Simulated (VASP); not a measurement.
# PbSe (I4mm) in VASP: notebook

The runs below take PbSe through single point, with PBE+D3(BJ).

Everything below comes from runs of VASP 6.6.1. Logs are shortened: lines on timing, memory, paths and dates and some standing lists are left out, and cuts for length are marked.

## 1. The cell of the first run

Symmetry: I4mm, No. 107, tetragonal system. The conventional cell has a = 4.331 Å, b = 4.331 Å, c = 6.124 Å, α = 90.00°, β = 90.00°, γ = 90.00°. Pb (site symmetry 4mm) has 6 Se at 2.76 to 3.36 Å within 3.6 Å. Within 3.6 Å of Se (site symmetry 4mm) lie 6 Pb at 2.76 to 3.36 Å.

## 2. Single point, PBE+D3(BJ)

INCAR reads:

```
SYSTEM = PbSe
ALGO = Normal
EDIFF = 1E-6
ENCUT = 520
GGA = PE
ISIF = 2
ISMEAR = 0
IVDW = 12
LASPH = .TRUE.
LCHARG = .FALSE.
LREAL = .FALSE.
LWAVE = .FALSE.
NBANDS = 17
NELM = 100
PREC = Accurate
SIGMA = 0.03
```

KPOINTS reads:

```
k-points
0
G
  10 10 10
  0 0 0
```

POSCAR reads:

```
PbSe
1.0
    0.0000000000      3.0621500000      3.0621500000
    3.0621500000      0.0000000000      3.0621500000
    3.0621500000      3.0621500000      0.0000000000
Pb Se
1 1
Direct
    0.0489851901      0.0489851901     -0.0489851901
    0.5000000000      0.5000000000      0.5000000000
```

Potentials or basis: VASP PAW PBE potentials, release 64 (Pb_d, Se).

Launch:

```
> cat potpaw_PBE.64/Pb_d/POTCAR potpaw_PBE.64/Se/POTCAR > POTCAR
> mpirun -np 1 vasp_std > vasp.out
```

OUTCAR:

```text
SYSTEM = PbSe
   EDIFF = 1E-6
   ENCUT = 520
   GGA = PE
   ISIF = 2
   ISMEAR = 0
   IVDW = 12
   LASPH = .TRUE.
   LREAL = .FALSE.
   NELM = 100
   PREC = Accurate
 IVDW          = 12

 ion  position               nearest neighbor table
   1  0.049  0.049  0.951-   2 2.76   2 3.08   2 3.08   2 3.08   2 3.08   2 3.36
   2  0.500  0.500  0.500-   1 2.76   1 3.08   1 3.08   1 3.08   1 3.08   1 3.36

  LATTYP: Found a face centered cubic cell.
 ALAT       =     6.1243000000

  Lattice vectors:

 A1 = (   0.0000000000,   3.0621500000,   3.0621500000)
 A2 = (   3.0621500000,   0.0000000000,   3.0621500000)
 A3 = (   3.0621500000,   3.0621500000,   0.0000000000)

Analysis of symmetry for initial positions (statically):
=====================================================================
 Subroutine PRICEL returns:
 Original cell was already a primitive cell.

 Routine SETGRP: Setting up the symmetry group for a
 face centered cubic supercell.

 Subroutine GETGRP returns: Found  8 space group operations
 (whereof  8 operations were pure point group operations)
 out of a pool of 48 trial point group operations.

The static configuration has the point symmetry C_4v.

Analysis of symmetry for dynamics (positions and initial velocities):
=====================================================================
 Subroutine PRICEL returns:
 Original cell was already a primitive cell.

 Routine SETGRP: Setting up the symmetry group for a
 face centered cubic supercell.

 Subroutine GETGRP returns: Found  8 space group operations
 (whereof  8 operations were pure point group operations)
 out of a pool of 48 trial point group operations.

The dynamic configuration has the point symmetry C_4v.

 Subroutine INISYM returns: Found  8 space group operations
 (whereof  8 operations are pure point group operations),
 and found     1 'primitive' translations

----------------------------------------------------------------------------------------

                                     Primitive cell

  volume of cell :      57.4261

  direct lattice vectors                    reciprocal lattice vectors
     0.000000000  3.062150000  3.062150000    -0.163283967  0.163283967  0.163283967
     3.062150000  0.000000000  3.062150000     0.163283967 -0.163283967  0.163283967
     3.062150000  3.062150000  0.000000000     0.163283967  0.163283967 -0.163283967

  length of vectors
     4.330534060  4.330534060  4.330534060     0.282816127  0.282816127  0.282816127

[... 80 lines left out ...]
   EDIFF  = 0.1E-05   stopping-criterion for ELM
   LREAL  =      F    real-space projection
   EDIFFG = 0.1E-04   stopping-criterion for IOM
   NSW    =      0    number of steps for IOM
   IBRION =     -1    ionic relax: 0-MD 1-quasi-New 2-CG
   NFREE  =      0    steps in history (QN), initial steepest desc. (CG)
   ISIF   =      2    stress and relaxation
   ISYM   =      2    0-nonsym 1-usesym 2-fastsym
   POTIM  = 0.5000    time-step for ionic-motion
   TEBEG  =    0.0;   TEEND  =   0.0 temperature during run
   PSTRESS=    0.0 pullay stress
   NELECT =      20.0000    total number of electrons
   NUPDOWN=      -1.0000    fix difference up-down
   EMIN   =  10.00;   EMAX   =-10.00  energy-range for DOS
   EFERMI =   0.00;   METHOD = LEGACY
   ISMEAR =     0;   SIGMA  =   0.03  broadening in eV -4-tet -1-fermi 0-gaus
   EFERMI_NEDOS =   21; number of points for ismear=-14 and -15
   IALGO  =     38    algorithm
   IMIX   =      4    mixing-type and parameters
     AMIX     =   0.40;   BMIX     =  1.00
     AMIX_MAG =   1.60;   BMIX_MAG =  1.00
  volume/ion in A,a.u.               =      28.71       193.77
  Fermi-wavevector in a.u.,A,eV,Ry     =   1.151812  2.176610 18.050462  1.326672
  Thomas-Fermi vector in A             =   2.288467
   LORBIT       =      0    0 simple, 1 ext, 2 COOP (PROOUT), +10 PAW based schemes
   GGA     = PE    functional components
   LHFCALC =     F    Hartree Fock is set to
   AEXX    =    0.0000 exact exchange contribution
   IVDW    =    12    specifies the selected vdW correction
   LEPSILON=     F    determine dielectric tensor
   LRPA    =     F    only Hartree local field effects (RPA)
 non-spin polarized calculation
 Gauss-broadening in eV      SIGMA  =   0.03
  energy-cutoff  :      520.00
  volume of cell :       57.43
 maximum number of plane-waves:      1572
   NGX = 17   NGY = 17   NGZ = 17

 number of electron      20.0000000 magnetization

 Free energy of the ion-electron system (eV)
  ---------------------------------------------------
  ext. energy  EPLUGINS =         0.00000000
  ---------------------------------------------------
  free energy    TOTEN  =        -8.12178795 eV

  energy without entropy =       -8.12178795  energy(sigma->0) =       -8.12178795

 E-fermi :   4.9101     XC(G=0):  -9.5040

 val. band max:        4.7534035632   @ k =   0.5000   0.0000   0.0000
 cond. band min:       5.7105754062   @ k =   0.5000   0.0000   0.0000
 fundamental gap:      0.9571718430
 Fermi energy:         4.9100886934

 k-point     1 :       0.0000    0.0000    0.0000
  band No.  band energies     occupation
      1     -11.7517      2.00000
      2     -11.7501      2.00000
      3     -11.7448      2.00000
      4     -11.7354      2.00000
      5     -11.7354      2.00000
      6      -8.6349      2.00000
[... 457 lines left out ...]
      4     -11.7325      2.00000
      5     -11.7257      2.00000
      6      -8.4318      2.00000
[... 9 lines left out ...]
     16      12.5303      0.00000
     17      14.1074      0.00000

 [... further k-points ...]

------------------------ aborting loop because EDIFF is reached ----------------------------------------

 Edisp (eV)   -0.73585

 E8    (eV) :    -0.3435

  FORCE on cell =-STRESS in cart. coord.  units (eV):
  Direction    XX          YY          ZZ          XY          YZ          ZX
  --------------------------------------------------------------------------------------
  -------------------------------------------------------------------------------------
  Total       0.09596     0.09596     1.54460     0.00000     0.00000     0.00000
  in kB       2.67714     2.67714    43.09399     0.00000     0.00000     0.00000
  external pressure =       16.15 kB  Pullay stress =        0.00 kB

 VOLUME and BASIS-vectors are now :
 -----------------------------------------------------------------------------
  energy-cutoff  :      520.00
  volume of cell :       57.43
      direct lattice vectors                 reciprocal lattice vectors
     0.000000000  3.062150000  3.062150000    -0.163283967  0.163283967  0.163283967
     3.062150000  0.000000000  3.062150000     0.163283967 -0.163283967  0.163283967
     3.062150000  3.062150000  0.000000000     0.163283967  0.163283967 -0.163283967

 POSITION                                       TOTAL-FORCE (eV/Angst)
 -----------------------------------------------------------------------------------
      3.06215      3.06215      0.30000         0.000000      0.000000     -0.551471
      3.06215      3.06215      3.06215         0.000000      0.000000      0.551471
 -----------------------------------------------------------------------------------
    total drift:                               -0.000001     -0.000001      0.000260

  FREE ENERGIE OF THE ION-ELECTRON SYSTEM (eV)
  ---------------------------------------------------
  free  energy   TOTEN  =        -8.8576358729 eV

  energy  without entropy=       -8.8576358729  energy(sigma->0) =       -8.85763587
```

stdout:

```text
POSCAR found type information on POSCAR PbSe
 POSCAR found :  2 types and       2 ions
 scaLAPACK will be used
 LDA part: xc-table for (Slater+PW92), standard interpolation
 POSCAR, INCAR and KPOINTS ok, starting setup
 FFT: planning ... GRIDC
 FFT: planning ... GRID_SOFT
 FFT: planning ... GRID
 WAVECAR not read
 entering main loop
```

It took 24 s on 1 thread of Intel Xeon 6975P-C (Granite Rapids), shared host; peak memory 0.25 GiB.

What came out:

* Free energy: -8.8576 eV
* Pressure: 1.6 GPa
* Largest force: 0.551 eV/Å
* Band gap on the k mesh: 0.96 eV
* Dispersion energy per atom: -0.368 eV

Forces in eV/Å, atoms in the order of the input:
```
Pb   0.000  0.000 -0.551
Se   0.000  0.000  0.551
```

Stress tensor (GPa, compression positive):
```
0.27 0.00 0.00
0.00 0.27 0.00
0.00 0.00 4.31
```

Levels at points of the mesh, in eV from the valence-band top:
```tsv
k point	band 8	band 9	band 10	band 11	band 12	band 13
(0.00, 0.00, 0.00)	-1.73	-1.52	-1.52	4.52	4.52	5.18
(0.50, 0.00, 0.00)	-1.49	-1.24	0.00	0.96	2.07	2.43
(0.50, 0.50, 0.00)	-4.26	-2.95	-2.95	4.00	5.94	5.94
(0.00, 0.50, 0.50)	-4.68	-2.91	-2.85	3.39	6.17	6.31
```

Caveat: the cell differs from its parent crystal (all Pb atoms moved -0.300 Å, as atom 1 towards its neighbour atom 2 (Se) at 3.062 Å); spin-orbit coupling is left out, which moves the levels of the heavy elements.

[end of part 1 of 3]
